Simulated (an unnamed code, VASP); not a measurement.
# TlZnCl3 in VASP and in the unnamed code

Contents of INCAR:

```
SYSTEM = TlZnCl3
PREC = Accurate
ENCUT = 520
EDIFF = 1E-7
ISMEAR = 0
SIGMA = 0.01
LREAL = .FALSE.
LASPH = .TRUE.
NELM = 60
ALGO = Normal
ISIF = 2
LWAVE = .FALSE.
LCHARG = .TRUE.
GGA = PE
LELF = .TRUE.
LVHAR = .TRUE.
NBANDS = 31
```

Contents of KPOINTS:

```
Automatic mesh
0
G
  4 4 4
  0 0 0
```

The input POSCAR:

```
TlZnCl3
1.0
    5.0251712628      0.0000000000      0.0000000000
    0.0000000000      5.0251712628      0.0000000000
    0.0000000000      0.0000000000      5.0251712628
Tl Zn Cl
1 1 3
Direct
    0.0000000000      0.0000000000      0.0000000000
    0.5000000000      0.5000000000      0.5000000000
    0.5000000000      0.5000000000      0.0000000000
    0.5000000000      0.0000000000      0.5000000000
    0.0000000000      0.5000000000      0.5000000000
```

Input for the unnamed code:

```yaml
crystal:
  lattice:
    - [5.0251712628, 0.0, 0.0]
    - [0.0, 5.0251712628, 0.0]
    - [0.0, 0.0, 5.0251712628]
  atoms:
    - { symbol: Tl, position: [0.0, 0.0, 0.0] }
    - { symbol: Zn, position: [0.5, 0.5, 0.5] }
    - { symbol: Cl, position: [0.5, 0.5, 0.0] }
    - { symbol: Cl, position: [0.5, 0.0, 0.5] }
    - { symbol: Cl, position: [0.0, 0.5, 0.5] }
kpoints:
  mp_grid: { grid: [4, 4, 4] }
hamiltonian:
  xc: pbe
scf:
  occupations: { method: fixed }
  n_extra_bands: 5
output:
  forces: true
  stress: true
  eigenvalues: true
```

Alike in both runs: task single point; functional PBE; k mesh 4 × 4 × 4; no spin polarisation.

|  | VASP | unnamed code |
| --- | --- | --- |
| version | VASP 6.6.1 | unnamed code |
| potentials or method | VASP PAW PBE potentials, release 64 (Tl_d, Zn, Cl) | plane waves, PAW |
| plane-wave cutoff (eV) | 520 | 420 |
| occupations | gaussian, width 0.01 eV | fixed |
| valence electrons in the cell | 46 | 46 |

```csv
,VASP,unnamed code,unnamed code less VASP
gap on the k mesh at the Fermi level (eV),1.38,1.38,-0.004
pressure (GPa),-1.0,-1.0,+0.02
```

Neither program's run includes spin-orbit coupling.

Cost of the runs:

- unnamed code: 1.2 s of wall time on 2 threads of an Arm Neoverse V2, started by `dft run input.yaml --threads 2 --pin off --max-ram 3686MiB --backend cpu --events-out ev --progress --plain --runs-dir out`.

Each run was timed once on a host shared with other jobs, which can slow it. A run may also have computed things that aren't shown. The unnamed code was a development build. These times show the scale of the cost.
